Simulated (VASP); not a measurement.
# SnO2 (I4_1/amd) in VASP: relaxation of cell and atoms with r2SCAN+rVV10

Aim: the relaxation of cell and atoms of SnO2 with r2SCAN+rVV10.

All numbers are computed with VASP 6.6.1; they aren't measurements. Logs are shortened: lines on timing, memory, paths and dates and some standing lists are left out, and cuts for length are marked.

### 1 The cell of the first run

Symmetry: I4_1/amd, No. 141, tetragonal system. Conventional cell: a = 4.012 Å, b = 4.012 Å, c = 10.246 Å, α = 90.00°, β = 90.00°, γ = 90.00°. Within 2.7 Å of Sn (site symmetry -4m2) lie 6 O at 2.06 to 2.08 Å. O (site symmetry 2mm) has 3 Sn at 2.06 to 2.08 Å and 2 O at 2.56 Å within 2.7 Å.

### 2 Relaxation of cell and atoms, r2SCAN+rVV10

File POSCAR:

```
SnO2
1.0
   -2.0060482832      2.0060482832      5.1231389837
    2.0060482832     -2.0060482832      5.1231389837
    2.0060482832      2.0060482832     -5.1231389837
Sn O
2 4
Direct
    0.7500000000      0.2500000000      0.5000000000
    0.0000000000      0.0000000000      0.0000000000
    0.5470417523      0.0470417523      0.5000000000
    0.7970417523      0.7970417523      0.0000000000
    0.2029582477      0.2029582477      0.0000000000
    0.9529582477      0.4529582477      0.5000000000
```

File INCAR.step1:

```
ALGO = Normal
EDIFF = 1E-4
ENCUT = 600
GGA = PE
ISMEAR = -1
LASPH = T
LCHARG = F
LREAL = F
LWAVE = T
NELM = 100
PREC = Accurate
SIGMA = 0.03
```

File INCAR.step2:

```
ALGO = Normal
BPARAM = 11.95
CPARAM = 0.0093
EDIFF = 1E-6
EDIFFG = -0.01
ENCUT = 600
IBRION = 2
ISIF = 3
ISMEAR = -1
ISTART = 1
IVDW_NL = 2
LASPH = T
LCHARG = F
LMIXTAU = T
LREAL = F
LUSE_VDW = T
LWAVE = F
METAGGA = R2SCAN
NELM = 100
NSW = 100
PREC = Accurate
SIGMA = 0.03
```

File KPOINTS:

```
k-points
0
Gamma
  8 8 8
```

Potentials or basis: VASP PAW PBE potentials, release 64 (Sn_d, O).

The run is started by

```
cat potpaw_PBE.64/Sn_d/POTCAR potpaw_PBE.64/O/POTCAR > POTCAR
cp INCAR.step1 INCAR
mpirun -np 1 vasp_std > vasp.out
cp INCAR.step2 INCAR
mpirun -np 1 vasp_std > vasp.out
```

OUTCAR:

```text
BPARAM = 11.95
   EDIFF = 1E-6
   EDIFFG = -0.01
   ENCUT = 600
   IBRION = 2
   ISIF = 3
   ISMEAR = -1
   ISTART = 1
   IVDW_NL = 2
   LASPH = T
   LREAL = F
   METAGGA = R2SCAN
   NELM = 100
   NSW = 100
   PREC = Accurate

 ion  position               nearest neighbor table
   1  0.750  0.250  0.500-   4 2.06   5 2.06   4 2.06   5 2.06   3 2.08   6 2.08   2 3.25   2 3.25
                             2 3.25   2 3.25
   2  0.000  0.000  0.000-   3 2.06   6 2.06   3 2.06   6 2.06   5 2.08   4 2.08   1 3.25   1 3.25
                             1 3.25   1 3.25
   3  0.547  0.047  0.500-   2 2.06   2 2.06   1 2.08
   4  0.797  0.797  0.000-   1 2.06   1 2.06   2 2.08
   5  0.203  0.203  0.000-   1 2.06   1 2.06   2 2.08
   6  0.953  0.453  0.500-   2 2.06   2 2.06   1 2.08

  LATTYP: Found a body centered tetragonal cell.
 ALAT       =     4.0120965664
 C/A-ratio  =     2.5538462990

  Lattice vectors:

 A1 = (  -2.0060482832,   2.0060482832,   5.1231389837)
 A2 = (   2.0060482832,  -2.0060482832,   5.1231389837)
 A3 = (   2.0060482832,   2.0060482832,  -5.1231389837)

Analysis of symmetry for initial positions (statically):
=====================================================================
 Subroutine PRICEL returns:
 Original cell was already a primitive cell.

 Routine SETGRP: Setting up the symmetry group for a
 body centered tetragonal supercell.

 Subroutine GETGRP returns: Found 16 space group operations
 (whereof  8 operations were pure point group operations)
 out of a pool of 16 trial point group operations.

The static configuration has the point symmetry D_2d.
 The point group associated with its full space group is D_4h.

Analysis of symmetry for dynamics (positions and initial velocities):
=====================================================================
 Subroutine PRICEL returns:
 Original cell was already a primitive cell.

 Routine SETGRP: Setting up the symmetry group for a
 body centered tetragonal supercell.

 Subroutine GETGRP returns: Found 16 space group operations
 (whereof  8 operations were pure point group operations)
 out of a pool of 16 trial point group operations.

The dynamic configuration has the point symmetry D_2d.
 The point group associated with its full space group is D_4h.

 Subroutine INISYM returns: Found 16 space group operations
 (whereof  8 operations are pure point group operations),
 and found     1 'primitive' translations

----------------------------------------------------------------------------------------

                                     Primitive cell

  volume of cell :      82.4668

  direct lattice vectors                    reciprocal lattice vectors
    -2.006048283  2.006048283  5.123138984     0.000000000  0.249246244  0.097596415
     2.006048283 -2.006048283  5.123138984     0.249246244  0.000000000  0.097596415
     2.006048283  2.006048283 -5.123138984     0.249246244  0.249246244  0.000000000

  length of vectors
     5.856194368  5.856194368  5.856194368     0.267672842  0.267672842  0.352487419

  position of ions in fractional coordinates (direct lattice)
     0.750000000  0.250000000  0.500000000
     0.000000000  0.000000000  0.000000000
     0.547041752  0.047041752  0.500000000
     0.797041752  0.797041752  0.000000000
     0.202958248  0.202958248  0.000000000
     0.952958248  0.452958248  0.500000000

  ion indices of the primitive-cell ions
   primitive index   ion index
                 1           1
                 2           2
                 3           3
                 4           4
                 5           5
                 6           6

----------------------------------------------------------------------------------------

 KPOINTS: k-points

Automatic generation of k-mesh.
 Grid dimensions read from file:
 generate k-points for:    8    8    8

 Generating k-lattice:

  Cartesian coordinates                     Fractional coordinates (reciprocal lattice)
     0.000000000  0.031155781  0.012199552     0.125000000  0.000000000  0.000000000
     0.031155781  0.000000000  0.012199552     0.000000000  0.125000000  0.000000000
     0.031155781  0.031155781  0.000000000     0.000000000  0.000000000  0.125000000

  Length of vectors
     0.033459105  0.033459105  0.044060927

  Shift w.r.t. Gamma in fractional coordinates (k-lattice)
     0.000000000  0.000000000  0.000000000

 Subroutine IBZKPT returns following result:
 ===========================================

 Found     59 irreducible k-points:

 Following reciprocal coordinates:
            Coordinates               Weight
  0.000000  0.000000  0.000000      1.000000
  0.125000 -0.000000  0.000000      8.000000
  0.250000 -0.000000  0.000000      8.000000
  0.375000 -0.000000  0.000000      8.000000
  0.500000 -0.000000  0.000000      4.000000
  0.125000  0.125000  0.000000      8.000000
[... 16 lines left out ...]
  0.250000  0.125000  0.125000     16.000000
  0.375000  0.125000  0.125000      8.000000
 [... further k-points ...]
   k-points           NKPTS =     59   k-points in BZ     NKDIM =     59   number of bands    NBANDS=     31
   number of dos      NEDOS =    301   number of ions     NIONS =      6
   total plane-waves  NPLWV = 110592
   dimension x,y,z NGX =    48 NGY =   48 NGZ =   48
   dimension x,y,z NGXF=    96 NGYF=   96 NGZF=   96
   ions per type =               2   4
   NGX,Y,Z   is equivalent  to a cutoff of  13.63, 13.63, 13.63 a.u.
   NGXF,Y,Z  is equivalent  to a cutoff of  27.25, 27.25, 27.25 a.u.
 SYSTEM =  unknown system
   PREC   = accura    normal or accurate (medium, high low for compatibility)
   ISTART =      1    job   : 0-new  1-cont  2-samecut
   ICHARG =      0    charge: 1-file 2-atom 10-const
   ISPIN  =      1    spin polarized calculation?
   LNONCOLLINEAR =      F non collinear calculations
   LSORBIT =      F    spin-orbit coupling
   LASPH  =      T    aspherical Exc in radial PAW
   ENCUT  =  600.0 eV  44.10 Ry    6.64 a.u.  11.70 11.70 11.70*2*pi/ulx,y,z
   NELM   =    100;   NELMIN=  2; NELMDL=  0     # of ELM steps
   EDIFF  = 0.1E-05   stopping-criterion for ELM
   LREAL  =      F    real-space projection
   EDIFFG = -.1E-01   stopping-criterion for IOM
   NSW    =    100    number of steps for IOM
   IBRION =      2    ionic relax: 0-MD 1-quasi-New 2-CG
   NFREE  =      1    steps in history (QN), initial steepest desc. (CG)
   ISIF   =      3    stress and relaxation
   ISYM   =      2    0-nonsym 1-usesym 2-fastsym
   POTIM  = 0.5000    time-step for ionic-motion
   TEBEG  =    0.0;   TEEND  =   0.0 temperature during run
   PSTRESS=    0.0 pullay stress
   NELECT =      52.0000    total number of electrons
   NUPDOWN=      -1.0000    fix difference up-down
   EMIN   =  10.00;   EMAX   =-10.00  energy-range for DOS
   EFERMI =   0.00;   METHOD = LEGACY
   ISMEAR =    -1;   SIGMA  =   0.03  broadening in eV -4-tet -1-fermi 0-gaus
   EFERMI_NEDOS =   21; number of points for ismear=-14 and -15
   IALGO  =     38    algorithm
   IMIX   =      4    mixing-type and parameters
     AMIX     =   0.40;   BMIX     =  1.00
     AMIX_MAG =   1.60;   BMIX_MAG =  1.00
  volume/ion in A,a.u.               =      13.74        92.75
  Fermi-wavevector in a.u.,A,eV,Ry     =   1.403836  2.652865 26.813749  1.970755
  Thomas-Fermi vector in A             =   2.526458
   LORBIT       =      0    0 simple, 1 ext, 2 COOP (PROOUT), +10 PAW based schemes
   METAGGA = R2SCAN    functional components
   LHFCALC =     F    Hartree Fock is set to
   AEXX    =    0.0000 exact exchange contribution
   IVDW_NL    =     2    kernel type
   BPARAM     =11.9500
   IVDW    =     0    specifies the selected vdW correction
   LEPSILON=     F    determine dielectric tensor
   LRPA    =     F    only Hartree local field effects (RPA)
 conjugate gradient relaxation of ions
 non-spin polarized calculation
  energy-cutoff  :      600.00
  volume of cell :       82.47
 maximum number of plane-waves:      2788
   NGX = 23   NGY = 23   NGZ = 23

--------------------------------------- Ionic step        1  -------------------------------------------

 number of electron      52.0000004 magnetization

 Free energy of the ion-electron system (eV)
  ---------------------------------------------------
  ext. energy  EPLUGINS =         0.00000000
  ---------------------------------------------------
  free energy    TOTEN  =       -82.66160803 eV

  energy without entropy =      -82.66160803  energy(sigma->0) =      -82.66160803

------------------------ aborting loop because EDIFF is reached ----------------------------------------

  FORCE on cell =-STRESS in cart. coord.  units (eV):
  Direction    XX          YY          ZZ          XY          YZ          ZX
  --------------------------------------------------------------------------------------
  -------------------------------------------------------------------------------------
  Total       -1.1056913     -1.1056913     -0.6392371      0.0000000     -0.0000000      0.0000000
  in kB      -21.4815484    -21.4815484    -12.4192013      0.0000000     -0.0000000      0.0000000
  external PRESSURE =     -18.4607660 kB  Pullay stress =       0.0000000 kB
[... 101 lines left out ...]
  FREE ENERGIE OF THE ION-ELECTRON SYSTEM (eV)
  ---------------------------------------------------
  free  energy   TOTEN  =       -82.6679193832 eV

  energy  without entropy=      -82.6679193832  energy(sigma->0) =      -82.66791938

[... ionic steps 4 to 7 ...]

--------------------------------------- Ionic step        8  -------------------------------------------

 number of electron      52.0000004 magnetization

------------------------ aborting loop because EDIFF is reached ----------------------------------------

  FORCE on cell =-STRESS in cart. coord.  units (eV):
  Direction    XX          YY          ZZ          XY          YZ          ZX
  --------------------------------------------------------------------------------------
  -------------------------------------------------------------------------------------
  Total        0.0937469      0.0937469      0.0649713      0.0000000      0.0000000      0.0000000
  in kB        1.8468072      1.8468072      1.2799299      0.0000000      0.0000000      0.0000000
  external PRESSURE =       1.6578481 kB  Pullay stress =       0.0000000 kB
[... 65 lines left out ...]
  energy  without entropy=      -82.6695008885  energy(sigma->0) =      -82.66950089

--------------------------------------- Ionic step       10  -------------------------------------------

 number of electron      52.0000004 magnetization

 Free energy of the ion-electron system (eV)
  ---------------------------------------------------
  ext. energy  EPLUGINS =         0.00000000
  ---------------------------------------------------
  free energy    TOTEN  =       -82.66964968 eV

  energy without entropy =      -82.66964968  energy(sigma->0) =      -82.66964968

 E-fermi :   4.4192     XC(G=0): -11.1754

 val. band max:        3.6789248128   @ k =   0.2500   0.2500   0.2500
 cond. band min:       6.0041504089   @ k =   0.0000   0.0000   0.0000
 fundamental gap:      2.3252255961
 Fermi energy:         4.4191668007

 k-point     1 :       0.0000    0.0000    0.0000
  band No.  band energies     occupation
      1     -17.3693      2.00000
      2     -17.3426      2.00000
      3     -17.1798      2.00000
      4     -16.4735      2.00000
      5     -16.3084      2.00000
      6     -16.3084      2.00000
[... 805 lines left out ...]
     30      12.8459      0.00000
     31      13.8573      0.00000

 [... further k-points ...]

------------------------ aborting loop because EDIFF is reached ----------------------------------------

  FORCE on cell =-STRESS in cart. coord.  units (eV):
  Direction    XX          YY          ZZ          XY          YZ          ZX
  --------------------------------------------------------------------------------------
  -------------------------------------------------------------------------------------
  Total       -0.0040774     -0.0040774     -0.0275503      0.0000000      0.0000000      0.0000000
  in kB       -0.0802506     -0.0802506     -0.5422461      0.0000000      0.0000000      0.0000000
  external PRESSURE =      -0.2342491 kB  Pullay stress =       0.0000000 kB
[... 21 lines left out ...]
  FREE ENERGIE OF THE ION-ELECTRON SYSTEM (eV)
  ---------------------------------------------------
  free  energy   TOTEN  =       -82.6696496800 eV

  energy  without entropy=      -82.6696496800  energy(sigma->0) =      -82.66964968

 reached required accuracy - stopping structural energy minimisation
```

Run time: 2.9 h. Hardware: 1 thread of Oxide Virtual Turin-like, shared host; peak memory 0.81 GiB.

Results:

| Item | Value |
| --- | --- |
| Free energy | -82.6696 eV |
| Relaxed volume | 13.57 Å³/atom |
| Relaxed cell | a = 5.827 Å, b = 5.827 Å, c = 5.827 Å, α = 139.89°, β = 139.89°, γ = 58.02° |
| Space group after relaxing (to 0.1 Å) | I4_1/amd (No. 141) |
| Energy gained by relaxing | 1.3 meV/atom |
| Ionic steps | 10 |
| Pressure after relaxing | 0.0 GPa |
| Largest force after relaxing | 0.005 eV/Å |
| Band gap on the k mesh | 2.33 eV (least direct gap 2.76 eV) |

Forces in eV/Å, atoms in the order of the input:
```
Sn   0.000  0.000  0.000
Sn   0.000  0.000  0.000
O    0.000  0.000  0.005
O    0.000  0.000  0.005
O    0.000  0.000 -0.005
O    0.000  0.000 -0.005
```

Step by step:
| step | energy change (eV) | largest force (eV/Å) | pressure (GPa) | volume (Å³) |
| --- | --- | --- | --- | --- |
| 1 | 0.0000 | 0.0885 | -1.85 | 82.47 |
| 2 | -0.0006 | 0.1257 | 2.26 | 80.59 |
| 3 | -0.0063 | 0.1088 | 0.19 | 81.50 |
| 4 | -0.0073 | 0.0061 | -0.11 | 81.49 |
| 5 | -0.0074 | 0.0190 | -0.05 | 81.49 |
| 6 | -0.0077 | 0.0135 | 0.00 | 81.45 |
| 7 | -0.0080 | 0.0044 | 0.15 | 81.35 |
| 8 | -0.0080 | 0.0023 | 0.17 | 81.33 |
| 9 | -0.0079 | 0.0176 | -0.33 | 81.53 |
| 10 | -0.0080 | 0.0050 | -0.02 | 81.40 |

Final structure:
```
Sn O
1.0
    -1.99837    1.99837    5.09597
     1.99837   -1.99837    5.09597
     1.99837    1.99837   -5.09597
Sn O
2 4
Direct
  0.75000 0.25000 0.50000
  0.00000 0.00000 0.00000
  0.54583 0.04583 0.50000
  0.79583 0.79583 0.00000
  0.20417 0.20417 0.00000
  0.95417 0.45417 0.50000
```

Levels at points of the mesh, in eV from the valence-band top:
```csv
k point,band 23,band 24,band 25,band 26,band 27,band 28,band 29,band 30
"(0.00, 0.00, 0.00)",-0.69,-0.69,-0.43,-0.43,2.33,6.36,9.85,10.56
"(0.50, 0.00, 0.00)",-0.82,-0.80,-0.60,-0.37,5.77,7.10,8.57,9.42
"(0.50, 0.50, 0.00)",-0.79,-0.79,-0.05,-0.05,8.26,8.26,8.44,8.44
"(0.50, 0.50, 0.50)",-1.05,-1.05,-0.32,-0.32,5.01,5.01,8.20,8.20
```

Caveat: the PAW data sets were made with another functional, which shifts forces and pressure a little; spin-orbit coupling is left out, which moves the levels of the heavy elements.
